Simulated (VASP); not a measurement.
A run of VASP 6.6.1:

File INCAR:

```
SYSTEM = Al26SiN27
PREC     = Accurate       ! precision mode
ENCUT    = 520            ! plane-wave cutoff, eV
EDIFF    = 1E-6           ! SCF threshold, eV
ISMEAR   = -1             ! smearing method
SIGMA    = 0.01           ! smearing width, eV
LREAL    = Auto         
LASPH    = .TRUE.         ! aspherical terms in the spheres
NELM     = 120            ! most SCF steps
ALGO     = Normal         ! electronic algorithm
ISIF     = 2              ! what is computed and relaxed
LWAVE    = .FALSE.        ! write WAVECAR
LCHARG   = .TRUE.         ! write CHGCAR
GGA      = PE             ! functional
LELF     = .TRUE.         ! ELF
LVHAR    = .TRUE.       
NELECT   = 216.0        
NBANDS   = 142            ! bands
GGA_COMPAT= .FALSE.
```

File KPOINTS:

```
regular mesh
0
G
  3 3 3
  0 0 0
```

File POSCAR:

```
Al26SiN27
1.0
    0.0000000000      5.9070000000      5.9070000000
    5.9070000000      0.0000000000      5.9070000000
    5.9070000000      5.9070000000      0.0000000000
Si Al N
1 26 27
Direct
    0.0000000000      0.0000000000      0.0000000000
    0.0000000000      0.0000000000      0.3346824725
    0.0000000000      0.0000000000      0.6653175275
    0.0000000000      0.3346824725      0.0000000000
    0.0006049303      0.3331316899      0.3331316899
    0.0000000000      0.3346824725      0.6653175275
    0.0000000000      0.6653175275      0.0000000000
    0.0000000000      0.6653175275      0.3346824725
   -0.0006049303      0.6668683101      0.6668683101
    0.3346824725      0.0000000000      0.0000000000
    0.3331316899      0.0006049303      0.3331316899
    0.3346824725      0.0000000000      0.6653175275
    0.3331316899      0.3331316899      0.0006049303
    0.3331316899      0.3331316899      0.3331316899
    0.3340935527      0.3340935527      0.6659064473
    0.3346824725      0.6653175275      0.0000000000
    0.3340935527      0.6659064473      0.3340935527
    0.3340935527      0.6659064473      0.6659064473
    0.6653175275      0.0000000000      0.0000000000
    0.6653175275      0.0000000000      0.3346824725
    0.6668683101     -0.0006049303      0.6668683101
    0.6653175275      0.3346824725      0.0000000000
    0.6659064473      0.3340935527      0.3340935527
    0.6659064473      0.3340935527      0.6659064473
    0.6668683101      0.6668683101     -0.0006049303
    0.6659064473      0.6659064473      0.3340935527
    0.6668683101      0.6668683101      0.6668683101
    0.1664538535      0.1664538535      0.1664538535
    0.1664538535      0.1664538535      0.5006384395
    0.1611203040      0.1611203040      0.8388796960
    0.1664538535      0.5006384395      0.1664538535
    0.1671374430      0.5000000000      0.5000000000
    0.1671374430      0.5000000000      0.8328625570
    0.1611203040      0.8388796960      0.1611203040
    0.1671374430      0.8328625570      0.5000000000
    0.1611203040      0.8388796960      0.8388796960
    0.5006384395      0.1664538535      0.1664538535
    0.5000000000      0.1671374430      0.5000000000
    0.5000000000      0.1671374430      0.8328625570
    0.5000000000      0.5000000000      0.1671374430
    0.5000000000      0.5000000000      0.5000000000
    0.5000000000      0.5000000000      0.8328625570
    0.5000000000      0.8328625570      0.1671374430
    0.5000000000      0.8328625570      0.5000000000
    0.4993615605      0.8335461465      0.8335461465
    0.8388796960      0.1611203040      0.1611203040
    0.8328625570      0.1671374430      0.5000000000
    0.8388796960      0.1611203040      0.8388796960
    0.8328625570      0.5000000000      0.1671374430
    0.8328625570      0.5000000000      0.5000000000
    0.8335461465      0.4993615605      0.8335461465
    0.8388796960      0.8388796960      0.1611203040
    0.8335461465      0.8335461465      0.4993615605
    0.8335461465      0.8335461465      0.8335461465
```

Potentials or basis: VASP PAW PBE potentials, release 64 (Si, Al, N).

Run with:

```bash
$ cat potpaw_PBE.64/Si/POTCAR potpaw_PBE.64/Al/POTCAR potpaw_PBE.64/N/POTCAR > POTCAR
$ mpirun -np 1 vasp_std > vasp.out
```

Hardware: 1 thread of Oxide Virtual Turin-like Processor (shared host).

**Question.** How long does it take, and how much memory?

**Answer.** Run time: 18 min on 1 thread of Oxide Virtual Turin-like Processor (shared host), peak memory 0.6 GiB. Counts: scf iterations 15, k points 4.
